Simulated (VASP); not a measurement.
Write the native input for VASP 6.6.1 that does the following.

```
Task                   : relaxation of cell and atoms
Functional             : r2SCAN
Potentials or basis    : VASP PAW PBE potentials, release 64 (Nb_sv, As)
Cutoff                 : 600 eV
k mesh                 : 15 × 15 × 12
Occupations            : gaussian, width 0.1 eV
Spin                   : no spin polarisation
Dipole correction      : no
Further INCAR settings : ALGO = Normal; EDIFF = 1e-07; IBRION = 2; EDIFFG = -0.01; NSW = 80; ISIF = 3
```

Crystal: NbAs.

```
Nb As
1.0
     3.43909    0.00000    0.00000
    -1.71955    2.97834    0.00000
     0.00000    0.00000    3.44367
Nb As
1 1
Direct
  0.66667 0.33333 0.00000
  0.00000 0.00000 0.50000
```

These files were run (other wordings do the same):

POSCAR

```
NbAs
1.0
    3.4390928007      0.0000000000      0.0000000000
   -1.7195464004      2.9783417314      0.0000000000
    0.0000000000      0.0000000000      3.4436740628
Nb As
1 1
Direct
    0.6666666667      0.3333333333      0.0000000000
    0.0000000000      0.0000000000      0.5000000000
```

INCAR.step1

```
SYSTEM = NbAs
PREC     = Accurate       ! precision mode
ENCUT    = 600            ! plane-wave cutoff, eV
ISMEAR   = 0              ! smearing method
SIGMA    = 0.1            ! smearing width, eV
LREAL    = .False.        ! projectors in reciprocal space
LASPH    = .True.         ! aspherical terms in the spheres
NELM     = 80             ! most SCF steps
GGA      = PE             ! functional
ALGO     = Normal         ! electronic algorithm
EDIFF    = 1E-4           ! SCF threshold, eV
LWAVE    = .True.         ! write WAVECAR
LCHARG   = .False.        ! write CHGCAR
```

INCAR.step2

```
SYSTEM = NbAs
PREC     = Accurate       ! precision mode
ENCUT    = 600            ! plane-wave cutoff, eV
EDIFF    = 1E-7           ! SCF threshold, eV
ISMEAR   = 0              ! smearing method
SIGMA    = 0.1            ! smearing width, eV
LREAL    = .False.        ! projectors in reciprocal space
LASPH    = .True.         ! aspherical terms in the spheres
NELM     = 80             ! most SCF steps
ALGO     = Normal         ! electronic algorithm
ISIF     = 3              ! what is computed and relaxed
LWAVE    = .False.        ! write WAVECAR
LCHARG   = .False.        ! write CHGCAR
METAGGA  = R2SCAN         ! meta-GGA
LMIXTAU  = .True.       
IBRION   = 2              ! ionic algorithm
NSW      = 80             ! ionic steps
EDIFFG   = -0.01          ! ionic threshold
ISTART   = 1
```

KPOINTS

```
Automatic mesh
0
Gamma
  15 15 12
  0 0 0
```

Potentials or basis: VASP PAW PBE potentials, release 64 (Nb_sv, As).

Launch:

```sh
$ cat potpaw_PBE.64/Nb_sv/POTCAR potpaw_PBE.64/As/POTCAR > POTCAR
$ cp INCAR.step1 INCAR
$ mpirun -np 1 vasp_std > vasp.out
$ cp INCAR.step2 INCAR
$ mpirun -np 1 vasp_std > vasp.out
```

Results of the run:

```json
{
 "Relaxed volume": "17.59 Å³/atom",
 "Relaxed cell": "a = 3.427 Å, b = 3.427 Å, c = 3.460 Å, α = 90.00°, β = 90.00°, γ = 120.00°",
 "Space group after relaxing (to 0.1 Å)": "P-6m2 (No. 187)",
 "Energy gained by relaxing": "0.4 meV/atom",
 "Ionic steps": "5",
 "Pressure after relaxing": "0.0 GPa",
 "Band gap on the k mesh": "zero (bands 9 and 10 overlap by 0.53 eV)"
}
```

Caveat: the PAW data sets were made with another functional, which shifts forces and pressure a little.

Wall time 13 min on 1 thread of Intel(R) Xeon(R) Platinum 8559C (Emerald Rapids), with other jobs on the host, peak memory 0.26 GiB.
